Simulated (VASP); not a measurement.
Set up this calculation in VASP 6.6.1, as the native input.

```yaml
Task: single point
Functional: PBE
Potentials_or_basis: VASP PAW PBE potentials, release 64 (Ag, Cd, Si, Te)
Cutoff: 520 eV
k_mesh: 6 × 6 × 6
Occupations: gaussian, width 0.01 eV
Spin: no spin polarisation
Dipole_correction: no
Further_INCAR_settings: ALGO = Normal; EDIFF = 1e-06; NBANDS = 41
```

The structure of CdSiAg2Te4 lies in POSCAR:

```
CdSiAg2Te4
1.0
   -3.2001545453      3.2001545453      6.1763404346
    3.2001545453     -3.2001545453      6.1763404346
    3.2001545453      3.2001545453     -6.1763404346
Ag Cd Si Te
2 1 1 4
Direct
    0.0000000000      0.0000000000      0.0000000000
    0.7500000000      0.2500000000      0.5000000000
    0.2500000000      0.7500000000      0.5000000000
    0.5000000000      0.5000000000      0.0000000000
    0.1483411046      0.6099192253      0.9922274374
    0.3900807747      0.3823082121      0.5384218793
    0.6176917879      0.1561136672      0.0077725626
    0.8438863328      0.8516588954      0.4615781207
```

These files were run (other wordings do the same):

INCAR

```
SYSTEM = CdSiAg2Te4
PREC = Accurate
ENCUT = 520
EDIFF = 1E-6
ISMEAR = 0
SIGMA = 0.01
LREAL = .FALSE.
LASPH = .TRUE.
NELM = 100
ALGO = Normal
ISIF = 2
LWAVE = .FALSE.
LCHARG = .FALSE.
GGA = PE
NBANDS = 41
```

KPOINTS

```
Automatic mesh
0
G
  6 6 6
  0 0 0
```

Potentials or basis: VASP PAW PBE potentials, release 64 (Ag, Cd, Si, Te).

Launch:

```sh
$ cat potpaw_PBE.64/Ag/POTCAR potpaw_PBE.64/Cd/POTCAR potpaw_PBE.64/Si/POTCAR potpaw_PBE.64/Te/POTCAR > POTCAR
$ mpirun -np 1 vasp_std > vasp.out
```

It gave:

| Item | Value |
| --- | --- |
| Pressure | 1.1 GPa |
| Largest force | 0.142 eV/Å |
| Band gap on the k mesh | 0.60 eV |

Caveat: semilocal functionals underestimate gaps, and a narrow one can read as zero; spin-orbit coupling is left out, which moves the levels of the heavy elements.

Wall time 19 min on 1 thread of Oxide Virtual Turin-like Processor, with other jobs on the host, peak memory 0.71 GiB.
